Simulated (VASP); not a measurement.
Input of a VASP 6.6.1 run:

Contents of INCAR:

```
SYSTEM = Y
ALGO     = Normal         ! electronic algorithm
EDIFF    = 1E-7           ! SCF threshold, eV
EDIFFG   = -0.005         ! ionic threshold
ENCUT    = 600            ! plane-wave cutoff, eV
GGA      = PS             ! functional
IBRION   = 2              ! ionic algorithm
ISIF     = 3              ! what is computed and relaxed
ISMEAR   = -1             ! smearing method
LASPH    = .True.         ! aspherical terms in the spheres
LCHARG   = .False.        ! write CHGCAR
LREAL    = .False.        ! projectors in reciprocal space
LWAVE    = .False.        ! write WAVECAR
NELM     = 80             ! most SCF steps
NSW      = 60             ! ionic steps
PREC     = Accurate       ! precision mode
PSTRESS  = 290.0        
SIGMA    = 0.05           ! smearing width, eV
```

File KPOINTS:

```
k-points
0
Gamma
  15 15 15
  0 0 0
```

POSCAR

```
Y
1.0
   -2.6845302632      2.6845302632      1.4764916447
    2.6845302632     -2.6845302632      1.4764916447
    2.6845302632      2.6845302632     -1.4764916447
Y
2
Direct
   -0.3750000000     -0.1250000000     -0.2500000000
    0.3750000000      0.1250000000      0.2500000000
```

Potentials or basis: VASP PAW PBE potentials, release 64 (Y_sv).

The run is started by

```bash
$ cat potpaw_PBE.64/Y_sv/POTCAR > POTCAR
$ mpirun -np 1 vasp_std > vasp.out
```

Problem. What does it give for the relaxed cell?

Solution. a = 3.968 Å, b = 3.968 Å, c = 3.968 Å, α = 98.45°, β = 98.45°, γ = 134.92°.

Problem. Predict the band gap on the k mesh.

Solution. Zero (bands 11 and 12 overlap by 2.64 eV).

Problem. What does it give for the relaxed volume?

Solution. 20.43 Å³/atom.

Step by step:
| step | energy change (eV) | largest force (eV/Å) | pressure (GPa) | volume (Å³) |
| --- | --- | --- | --- | --- |
| 1 | 0.0000 | 0.0000 | 25.14 | 42.56 |
| 2 | 0.5261 | 0.0000 | 33.93 | 39.45 |
| 3 | 0.3432 | 0.0000 | 30.96 | 40.40 |
| 4 | 0.2410 | 0.0000 | 28.86 | 40.88 |
| 5 | 0.2537 | 0.0000 | 29.16 | 40.81 |
| 6 | 0.2523 | 0.0000 | 29.13 | 40.82 |
| 7 | 0.2372 | 0.0000 | 28.89 | 40.90 |
| 8 | 0.2422 | 0.0000 | 28.97 | 40.87 |
| 9 | 0.2434 | 0.0000 | 29.00 | 40.87 |

Caveat: the cell is relaxed towards a set pressure, so the run minimises the enthalpy, not the energy; the PAW data sets were made with another functional, which shifts forces and pressure a little.

Cost: the PBEsol cell relaxation behind this (2 atoms in its input) took 48 min on one MPI rank of Intel Xeon 8259CL. The host was shared with other jobs, which can slow a run.
